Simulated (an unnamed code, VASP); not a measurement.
## Two plane-wave programs on Pb

```xyz
1
Lattice="0.0000 2.4750 2.4750 2.4750 0.0000 2.4750 2.4750 2.4750 0.0000" Properties=species:S:1:pos:R:3 pbc="T T T"
Pb    0.0000    0.0000    0.0000
```

Alike in both runs: functional PBEsol; k mesh 8 × 8 × 8; occupations fermi-dirac, width 0.05 eV; no spin polarisation.

```csv
,VASP,unnamed code
version,VASP 6.6.1,unnamed code
potentials or method,"VASP PAW PBE potentials, release 64 (Pb_d)",unnamed-code PAW
plane-wave cutoff (eV),500,420
valence electrons in the cell,14,14
task,single point,band structure
```

The unnamed code gave:

* gap on the k mesh at the Fermi level (eV): none
* pressure (GPa): -0.3

**Question.** Which values does VASP return?

**Answer.** gap on the k mesh at the Fermi level (eV): none; pressure (GPa): -0.4.

VASP's potentials were made for PBE, not for PBEsol. A gap of «none» marks a metal or a gap that the smearing closes. The functional is the same, so the differences come from potentials, cutoffs and numerics.

Spin-orbit coupling is off throughout.

Time and hardware:

- unnamed code: 0.88 s of wall time on 2 threads of an Intel Xeon Platinum 8488C (Sapphire Rapids), started by `dft run input.yaml --threads 2 --pin off --max-ram 5632MiB --backend cpu --events-out ev --progress --plain --runs-dir out`.

Each run was timed once on a host shared with other jobs, which can slow it. A run may also have computed things that aren't shown. The unnamed code was a development build.
